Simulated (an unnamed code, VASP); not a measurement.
# Ir in VASP and in the unnamed code

```xyz
1
Lattice="0.0000 1.9382 1.9382 1.9382 0.0000 1.9382 1.9382 1.9382 0.0000" Properties=species:S:1:pos:R:3 pbc="T T T"
Ir    0.0000    0.0000    0.0000
```

Alike in both runs: functional PBE; k mesh 8 × 8 × 8; occupations gaussian, width 0.1 eV; no spin polarisation.

The unnamed code relaxed the structure, and its values are those at the end. VASP's run is a single point on that final structure, the one shown.

|  | VASP | unnamed code |
| --- | --- | --- |
| version | VASP 6.6.1 | unnamed code |
| potentials or method | VASP PAW PBE potentials, release 64 (Ir) | scalar-relativistic, plane waves, PAW |
| plane-wave cutoff (eV) | 500 | 420 |
| valence electrons in the cell | 9 | 17 |

```tsv
	VASP	unnamed code	unnamed code less VASP
gap on the k mesh at the Fermi level (eV)	none	none	-
pressure (GPa)	0.3	-0.2	-0.44
```

A gap of «none» marks a metal or a gap that the smearing closes. VASP's potentials hold 9 valence electrons a cell and the unnamed code's 17, so a difference there can come from the potentials and not from the codes.

Spin-orbit coupling is off throughout.

Time and hardware:

|  | VASP | unnamed code |
| --- | --- | --- |
| wall time | not given | 1.6 s |
| run on | 1 core | 2 threads |
| processor | Intel Xeon Platinum 8375C (Ice Lake) | Arm Neoverse V1 |
| launch command | `mpirun -np 1 vasp_std > vasp.out` | `dft run input.yaml --threads 2 --pin off --max-ram 5120MiB --backend cpu --events-out ev --progress --plain --runs-dir out` |

Each time is that of a single run on a shared host, so it is rough. The unnamed code's time covers its whole relaxation, of 5 steps. The unnamed code was a development build. These times show the scale of the cost.
